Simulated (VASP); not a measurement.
Write the native input for VASP 6.6.1 that does the following.

```
Task                   : single point
Functional             : r2SCAN
Potentials or basis    : VASP PAW PBE potentials, release 64 (Al, N, Ga_d)
Cutoff                 : 520 eV
k mesh                 : 6 × 6 × 4
Occupations            : gaussian, width 0.01 eV
Spin                   : no spin polarisation
Dipole correction      : no
Further INCAR settings : ALGO = Normal; EDIFF = 1e-06; NBANDS = 31
```

Crystal: Al3GaN4.

```
CELL_PARAMETERS angstrom
3.08343 0.00000 0.00000
0.00000 3.08343 0.00000
0.00000 0.00000 8.70009
ATOMIC_POSITIONS crystal
Al 0.00000 0.00000 0.75377
Al 0.50000 0.50000 0.00000
Al 0.00000 0.00000 0.24623
N 0.00000 0.50000 0.87677
N 0.50000 0.00000 0.12323
N 0.00000 0.50000 0.36780
N 0.50000 0.00000 0.63220
Ga 0.50000 0.50000 0.50000
```

These files were run (other wordings do the same):

POSCAR

```
Al3GaN4
1.0
    3.0834250828      0.0000000000      0.0000000000
    0.0000000000      3.0834250828      0.0000000000
    0.0000000000      0.0000000000      8.7000868287
Al N Ga
3 4 1
Direct
    0.0000000000      0.0000000000      0.7537727936
    0.5000000000      0.5000000000      0.0000000000
    0.0000000000      0.0000000000      0.2462272064
    0.0000000000      0.5000000000      0.8767730948
    0.5000000000      0.0000000000      0.1232269052
    0.0000000000      0.5000000000      0.3677958638
    0.5000000000      0.0000000000      0.6322041362
    0.5000000000      0.5000000000      0.5000000000
```

INCAR.step1

```
PREC = Accurate ; ENCUT = 520
ISMEAR = 0 ; SIGMA = 0.01
LREAL = False ; LASPH = True
NELM = 60 ; NBANDS = 31
GGA = PE ; ALGO = Normal
EDIFF = 1E-4 ; LWAVE = True
LCHARG = False
```

INCAR.step2

```
PREC = Accurate ; ENCUT = 520
EDIFF = 1E-6 ; ISMEAR = 0
SIGMA = 0.01 ; LREAL = False
LASPH = True ; NELM = 60
ALGO = Normal ; ISIF = 2
LWAVE = False ; LCHARG = False
METAGGA = R2SCAN ; LMIXTAU = True
NBANDS = 31 ; ISTART = 1
```

KPOINTS

```
Automatic mesh
0
Gamma
  6 6 4
```

Potentials or basis: VASP PAW PBE potentials, release 64 (Al, N, Ga_d).

Command:

```sh
$ cat potpaw_PBE.64/Al/POTCAR potpaw_PBE.64/N/POTCAR potpaw_PBE.64/Ga_d/POTCAR > POTCAR
$ cp INCAR.step1 INCAR
$ mpirun -np 1 vasp_std > vasp.out
$ cp INCAR.step2 INCAR
$ mpirun -np 1 vasp_std > vasp.out
```

Results of the run:

* Pressure: 6.7 GPa
* Largest force: 0.103 eV/Å
* Band gap on the k mesh: 3.83 eV (least direct gap 3.95 eV)

Caveat: the cell stands under pressure; the PAW data sets were made with another functional, which shifts forces and pressure a little.

Run time: 110 s on 1 thread of Intel(R) Xeon(R) 6975P-C (Granite Rapids) (shared host), peak memory 0.24 GiB.
